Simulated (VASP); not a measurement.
PtSe2, 3 atoms in the cell. The cell holds a slab with vacuum, 3 atoms: a = 3.471 Å, b = 3.471 Å, c = 32.000 Å, α = 90.00°, β = 90.00°, γ = 120.00°. 

| Quantity | Value |
| --- | --- |
| Program | VASP 6.6.1 |
| Task | single point |
| Functional | PBE |
| Dispersion | D3(BJ) |
| Potentials or basis | VASP PAW PBE potentials, release 64 (Pt, Se) |
| Cutoff | 400 eV |
| k mesh | 15 × 15 × 1 |
| Occupations | gaussian, width 0.1 eV |
| Spin | no spin polarisation |
| Dipole correction | yes |
| Further INCAR settings | ALGO = Normal; EDIFF = 1e-06; NBANDS = 18; NELMDL = -8 |

Potentials or basis: VASP PAW PBE potentials, release 64 (Pt, Se).

The run is started by

```bash
$ cat potpaw_PBE.64/Pt/POTCAR potpaw_PBE.64/Se/POTCAR > POTCAR
$ mpirun -np 1 vasp_std > vasp.out
```

Hardware: 1 thread of Intel Xeon 8481C, with other jobs on the host.

Q: Estimate the wall time of this run.

A: It took 3.1 min on 1 thread of Intel Xeon 8481C, on a shared host, peak memory 0.41 GiB. Counts: scf iterations 24, k points 27.
